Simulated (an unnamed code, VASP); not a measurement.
One calculation of Pd2PtS3, two programs

```xyz
6
Lattice="-2.9420 2.9420 3.9663 2.9420 -2.9420 3.9663 2.9420 2.9420 -3.9663" Properties=species:S:1:pos:R:3 pbc="T T T"
Pd    0.0000    2.9420    1.9831
Pd    2.9420    0.0000    1.9831
Pt    0.0000    0.0000    3.9663
S     0.0000    2.9420    0.0000
S     2.9420    0.0000    0.0000
S     0.0000    0.0000    0.0000
```

Alike in both runs: task single point; functional PBE; k mesh 4 × 4 × 4; occupations gaussian, width 0.1 eV; collinear spin.

|  | VASP | unnamed code |
| --- | --- | --- |
| version | VASP 6.6.1 | unnamed code |
| potentials or method | VASP PAW PBE potentials, release 64 (Pd, Pt, S) | scalar-relativistic, plane waves, PAW |
| plane-wave cutoff (eV) | 520 | 420 |
| valence electrons in the cell | 48 | 72 |

```csv
,VASP,unnamed code,unnamed code less VASP
gap on the k mesh at the Fermi level (eV),none,none,-
pressure (GPa),7.6,7.8,+0.16
"traceless stress, the component that is largest in VASP (GPa)",39.87,40.19,+0.318
net moment per atom (μB),0.00,0.00,-0.001
```

A gap of «none» marks a metal or a gap that the smearing closes. The functional is the same, so the differences come from potentials, cutoffs and numerics. VASP's potentials hold 48 valence electrons a cell and the unnamed code's 72, so a difference there can come from the potentials and not from the codes. The unnamed code's warnings: seeded moment not kept.

The k mesh is coarse, so the values compare programs but aren't converged. Neither program's run includes spin-orbit coupling.

Time and hardware:

|  | VASP | unnamed code |
| --- | --- | --- |
| wall time | not given | 22 s |
| run on | 1 core | 1 thread |
| processor | Intel Xeon 6975P-C (Granite Rapids) | Arm Neoverse V2 |
| launch command | `mpirun -np 1 vasp_std > vasp.out` | `dft run input.yaml --threads 1 --pin off --max-ram 2560MiB --backend cpu --events-out ev --progress --plain --runs-dir out` |

Each run was timed once on a shared host, so it is rough. A run may also have computed things that aren't shown. The unnamed code was a development build.
